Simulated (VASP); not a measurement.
# GaN (F-43m) in VASP: single point with PBEsol

Aim: the single point of GaN with PBEsol.

Everything below comes from runs of VASP 6.6.1. Logs are shortened: lines on timing, memory, paths and dates and some standing lists are left out, and cuts for length are marked.

## (1) The cell of the first run

The structure is cubic, space group F-43m (No. 216). Conventional cell: a = 4.498 Å, b = 4.498 Å, c = 4.498 Å, α = 90.00°, β = 90.00°, γ = 90.00°. Ga (site symmetry -43m) has 4 N at 1.95 Å within 2.6 Å. Within 2.6 Å of N (site symmetry -43m) lie 4 Ga at 1.95 Å.

## (2) Single point, PBEsol

INCAR

```
SYSTEM = GaN
  PREC = Accurate
  ENCUT = 600
  EDIFF = 1E-6
  ISMEAR = 0
  SIGMA = 0.02
  LREAL = .FALSE.
  LASPH = .TRUE.
  NELM = 120
  ALGO = Normal
  ISIF = 2
  LWAVE = .FALSE.
  LCHARG = .TRUE.
  GGA = PS
  LELF = .TRUE.
  LVHAR = .TRUE.
  NBANDS = 16
  GGA_COMPAT = .FALSE.
```

KPOINTS

```
Automatic mesh
0
G
  10 10 10
  0 0 0
```

POSCAR

```
GaN
1.0
    0.0000000000      2.2491817703      2.2491817703
    2.2491817703      0.0000000000      2.2491817703
    2.2491817703      2.2491817703      0.0000000000
Ga N
1 1
Direct
    0.0000000000      0.0000000000      0.0000000000
    0.2500000000      0.2500000000      0.2500000000
```

Potentials or basis: VASP PAW PBE potentials, release 64 (Ga_d, N).

Command:

```console
cat potpaw_PBE.64/Ga_d/POTCAR potpaw_PBE.64/N/POTCAR > POTCAR
mpirun -np 1 vasp_std > vasp.out
```

OUTCAR:

```text
SYSTEM = GaN
   PREC = Accurate
   ENCUT = 600
   EDIFF = 1E-6
   ISMEAR = 0
   LREAL = .FALSE.
   LASPH = .TRUE.
   NELM = 120
   ISIF = 2
   GGA = PS

 ion  position               nearest neighbor table
   1  0.000  0.000  0.000-   2 1.95   2 1.95   2 1.95   2 1.95
   2  0.250  0.250  0.250-   1 1.95   1 1.95   1 1.95   1 1.95

  LATTYP: Found a face centered cubic cell.
 ALAT       =     4.4983635406

  Lattice vectors:

 A1 = (   0.0000000000,   2.2491817703,   2.2491817703)
 A2 = (   2.2491817703,   0.0000000000,   2.2491817703)
 A3 = (   2.2491817703,   2.2491817703,   0.0000000000)

Analysis of symmetry for initial positions (statically):
=====================================================================
 Subroutine PRICEL returns:
 Original cell was already a primitive cell.

 Routine SETGRP: Setting up the symmetry group for a
 face centered cubic supercell.

 Subroutine GETGRP returns: Found 24 space group operations
 (whereof 24 operations were pure point group operations)
 out of a pool of 48 trial point group operations.

The static configuration has the point symmetry T_d .

Analysis of symmetry for dynamics (positions and initial velocities):
=====================================================================
 Subroutine PRICEL returns:
 Original cell was already a primitive cell.

 Routine SETGRP: Setting up the symmetry group for a
 face centered cubic supercell.

 Subroutine GETGRP returns: Found 24 space group operations
 (whereof 24 operations were pure point group operations)
 out of a pool of 48 trial point group operations.

The dynamic configuration has the point symmetry T_d .

 Subroutine INISYM returns: Found 24 space group operations
 (whereof 24 operations are pure point group operations),
 and found     1 'primitive' translations

----------------------------------------------------------------------------------------

                                     Primitive cell

  volume of cell :      22.7564

  direct lattice vectors                    reciprocal lattice vectors
     0.000000000  2.249181770  2.249181770    -0.222303064  0.222303064  0.222303064
     2.249181770  0.000000000  2.249181770     0.222303064 -0.222303064  0.222303064
     2.249181770  2.249181770  0.000000000     0.222303064  0.222303064 -0.222303064

  length of vectors
     3.180823364  3.180823364  3.180823364     0.385040202  0.385040202  0.385040202

  position of ions in fractional coordinates (direct lattice)
     0.000000000  0.000000000  0.000000000
     0.250000000  0.250000000  0.250000000

  ion indices of the primitive-cell ions
   primitive index   ion index
                 1           1
                 2           2

----------------------------------------------------------------------------------------

 KPOINTS: Automatic mesh

Automatic generation of k-mesh.
 Grid dimensions read from file:
 generate k-points for:   10   10   10

 Generating k-lattice:

  Cartesian coordinates                     Fractional coordinates (reciprocal lattice)
    -0.022230306  0.022230306  0.022230306     0.100000000  0.000000000  0.000000000
     0.022230306 -0.022230306  0.022230306     0.000000000  0.100000000  0.000000000
     0.022230306  0.022230306 -0.022230306     0.000000000  0.000000000  0.100000000

  Length of vectors
     0.038504020  0.038504020  0.038504020

  Shift w.r.t. Gamma in fractional coordinates (k-lattice)
     0.000000000  0.000000000  0.000000000

 Subroutine IBZKPT returns following result:
 ===========================================

 Found     47 irreducible k-points:

 Following reciprocal coordinates:
            Coordinates               Weight
  0.000000  0.000000  0.000000      1.000000
  0.100000  0.000000  0.000000      8.000000
  0.200000  0.000000  0.000000      8.000000
  0.300000  0.000000  0.000000      8.000000
  0.400000  0.000000  0.000000      8.000000
  0.500000  0.000000  0.000000      4.000000
[... 16 lines left out ...]
  0.300000  0.300000  0.000000      6.000000
  0.400000  0.300000  0.000000     24.000000
 [... further k-points ...]
   k-points           NKPTS =     47   k-points in BZ     NKDIM =     47   number of bands    NBANDS=     16
   number of dos      NEDOS =    301   number of ions     NIONS =      2
   total plane-waves  NPLWV =  21952
   dimension x,y,z NGX =    28 NGY =   28 NGZ =   28
   dimension x,y,z NGXF=    56 NGYF=   56 NGZF=   56
   ions per type =               1   1
   NGX,Y,Z   is equivalent  to a cutoff of  14.63, 14.63, 14.63 a.u.
   NGXF,Y,Z  is equivalent  to a cutoff of  29.27, 29.27, 29.27 a.u.
 SYSTEM =  GaN
   PREC   = accura    normal or accurate (medium, high low for compatibility)
   ISTART =      0    job   : 0-new  1-cont  2-samecut
   ICHARG =      2    charge: 1-file 2-atom 10-const
   ISPIN  =      1    spin polarized calculation?
   LNONCOLLINEAR =      F non collinear calculations
   LSORBIT =      F    spin-orbit coupling
   LASPH  =      T    aspherical Exc in radial PAW
   ENCUT  =  600.0 eV  44.10 Ry    6.64 a.u.   6.35  6.35  6.35*2*pi/ulx,y,z
   NELM   =    120;   NELMIN=  2; NELMDL= -5     # of ELM steps
   EDIFF  = 0.1E-05   stopping-criterion for ELM
   LREAL  =      F    real-space projection
[... 7 lines left out ...]
   TEBEG  =    0.0;   TEEND  =   0.0 temperature during run
   PSTRESS=    0.0 pullay stress
   NELECT =      18.0000    total number of electrons
   NUPDOWN=      -1.0000    fix difference up-down
   EMIN   =  10.00;   EMAX   =-10.00  energy-range for DOS
   EFERMI =   0.00;   METHOD = LEGACY
   ISMEAR =     0;   SIGMA  =   0.02  broadening in eV -4-tet -1-fermi 0-gaus
   EFERMI_NEDOS =   21; number of points for ismear=-14 and -15
   IALGO  =     38    algorithm
   IMIX   =      4    mixing-type and parameters
     AMIX     =   0.40;   BMIX     =  1.00
     AMIX_MAG =   1.60;   BMIX_MAG =  1.00
  volume/ion in A,a.u.               =      11.38        76.78
  Fermi-wavevector in a.u.,A,eV,Ry     =   1.514018  2.861080 31.187972  2.292251
  Thomas-Fermi vector in A             =   2.623732
   LORBIT       =      0    0 simple, 1 ext, 2 COOP (PROOUT), +10 PAW based schemes
   GGA     = PS    functional components
   LHFCALC =     F    Hartree Fock is set to
   AEXX    =    0.0000 exact exchange contribution
   IVDW    =     0    specifies the selected vdW correction
   LEPSILON=     F    determine dielectric tensor
   LRPA    =     F    only Hartree local field effects (RPA)
 non-spin polarized calculation
 Gauss-broadening in eV      SIGMA  =   0.02
  energy-cutoff  :      600.00
  volume of cell :       22.76
 maximum number of plane-waves:       769
 NGX is ok and might be reduce to    28

 number of electron      18.0000005 magnetization

 Free energy of the ion-electron system (eV)
  ---------------------------------------------------
  ext. energy  EPLUGINS =         0.00000000
  ---------------------------------------------------
  free energy    TOTEN  =       -13.12424518 eV

  energy without entropy =      -13.12424518  energy(sigma->0) =      -13.12424518

 E-fermi :   5.3740     XC(G=0): -11.9330

 val. band max:        5.2121206663   @ k =   0.0000   0.0000   0.0000
 cond. band min:       6.9319745115   @ k =   0.0000   0.0000   0.0000
 fundamental gap:      1.7198538452
 Fermi energy:         5.3740473383

 k-point     1 :       0.0000    0.0000    0.0000
  band No.  band energies     occupation
      1     -10.7701      2.00000
      2      -8.1965      2.00000
      3      -8.1965      2.00000
      4      -8.1965      2.00000
      5      -7.8655      2.00000
      6      -7.8655      2.00000
[... 8 lines left out ...]
     15      23.9476      0.00000
     16      23.9476      0.00000

 k-point     2 :       0.1000    0.0000    0.0000
  band No.  band energies     occupation
      1     -10.6559      2.00000
      2      -8.1825      2.00000
      3      -8.1825      2.00000
      4      -8.1595      2.00000
      5      -7.8668      2.00000
      6      -7.8668      2.00000
[... 8 lines left out ...]
     15      22.6693      0.00000
     16      22.6693      0.00000

 k-point     3 :       0.2000    0.0000    0.0000
  band No.  band energies     occupation
      1     -10.3664      2.00000
      2      -8.1499      2.00000
      3      -8.1499      2.00000
      4      -8.0017      2.00000
      5      -7.8657      2.00000
      6      -7.8657      2.00000
[... 8 lines left out ...]
     15      21.9031      0.00000
     16      21.9031      0.00000

 k-point     4 :       0.3000    0.0000    0.0000
  band No.  band energies     occupation
      1     -10.0540      2.00000
      2      -8.1210      2.00000
      3      -8.1210      2.00000
      4      -7.8519      2.00000
      5      -7.8519      2.00000
      6      -7.6083      2.00000
[... 8 lines left out ...]
     15      22.3959      0.00000
     16      22.3959      0.00000

 k-point     5 :       0.4000    0.0000    0.0000
  band No.  band energies     occupation
      1      -9.8641      2.00000
      2      -8.1085      2.00000
      3      -8.1085      2.00000
      4      -7.8287      2.00000
      5      -7.8287      2.00000
      6      -6.9892      2.00000
[... 8 lines left out ...]
     15      23.8066      0.00000
     16      23.8066      0.00000

 k-point     6 :       0.5000    0.0000    0.0000
  band No.  band energies     occupation
      1      -9.8087      2.00000
      2      -8.1063      2.00000
      3      -8.1063      2.00000
      4      -7.8171      2.00000
      5      -7.8171      2.00000
      6      -6.6147      2.00000
[... 8 lines left out ...]
     15      24.8153      0.00000
     16      24.8153      0.00000
[... 267 lines left out ...]
 k-point    21 :      -0.3000    0.2000    0.0000
  band No.  band energies     occupation
      1      -9.7919      2.00000
      2      -8.0972      2.00000
      3      -8.0512      2.00000
      4      -7.8727      2.00000
      5      -7.8707      2.00000
      6      -6.8588      2.00000
[... 8 lines left out ...]
     15      22.4421      0.00000
     16      25.7520      0.00000

 k-point    22 :      -0.2000    0.2000    0.0000
  band No.  band energies     occupation
      1      -9.9582      2.00000
      2      -8.1047      2.00000
      3      -8.0891      2.00000
      4      -7.8888      2.00000
      5      -7.8814      2.00000
      6      -7.4288      2.00000
[... 8 lines left out ...]
     15      22.4984      0.00000
     16      25.6846      0.00000

 k-point    23 :       0.3000    0.3000    0.0000
  band No.  band energies     occupation
      1      -9.8668      2.00000
      2      -8.0486      2.00000
      3      -8.0007      2.00000
      4      -8.0007      2.00000
      5      -7.8136      2.00000
      6      -7.4179      2.00000
[... 8 lines left out ...]
     15      27.2243      0.00000
     16      27.6476      0.00000

 k-point    24 :       0.4000    0.3000    0.0000
  band No.  band energies     occupation
      1      -9.7412      2.00000
      2      -8.0665      2.00000
      3      -7.9656      2.00000
      4      -7.9647      2.00000
      5      -7.8032      2.00000
      6      -6.9576      2.00000
[... 8 lines left out ...]
     15      27.4988      0.00000
     16      27.6075      0.00000

 [... further k-points ...]
[... 5 lines left out ...]
  --------------------------------------------------------------------------------------
  -------------------------------------------------------------------------------------
  Total       -0.0588644     -0.0588644     -0.0588644      0.0000000     -0.0000000      0.0000000
  in kB       -4.1443828     -4.1443828     -4.1443828      0.0000000     -0.0000000      0.0000000
  external PRESSURE =      -4.1443828 kB  Pullay stress =       0.0000000 kB

 VOLUME and BASIS-vectors are now :
 -----------------------------------------------------------------------------
  energy-cutoff  :      600.00
  volume of cell :       22.76
      direct lattice vectors                 reciprocal lattice vectors
     0.000000000  2.249181770  2.249181770    -0.222303064  0.222303064  0.222303064
     2.249181770  0.000000000  2.249181770     0.222303064 -0.222303064  0.222303064
     2.249181770  2.249181770  0.000000000     0.222303064  0.222303064 -0.222303064

 POSITION                                       TOTAL-FORCE (eV/Angst)
 -----------------------------------------------------------------------------------
      0.00000      0.00000      0.00000        -0.000000      0.000000      0.000000
      1.12459      1.12459      1.12459         0.000000     -0.000000     -0.000000
 -----------------------------------------------------------------------------------
    total drift:                                0.000000      0.000000      0.000000

  FREE ENERGIE OF THE ION-ELECTRON SYSTEM (eV)
  ---------------------------------------------------
  free  energy   TOTEN  =       -13.1242451802 eV

  energy  without entropy=      -13.1242451802  energy(sigma->0) =      -13.12424518
```

It took 22 s on 1 thread of Intel Xeon Platinum 8259CL at 2.50GHz (Skylake/Cascade Lake), shared host; peak memory 0.16 GiB.

Results:

```yaml
Free_energy: -13.1242 eV
Pressure: -0.4 GPa
Band_gap_on_the_k_mesh: 1.72 eV
```

Caveat: the PAW data sets were made with another functional, which shifts forces and pressure a little.
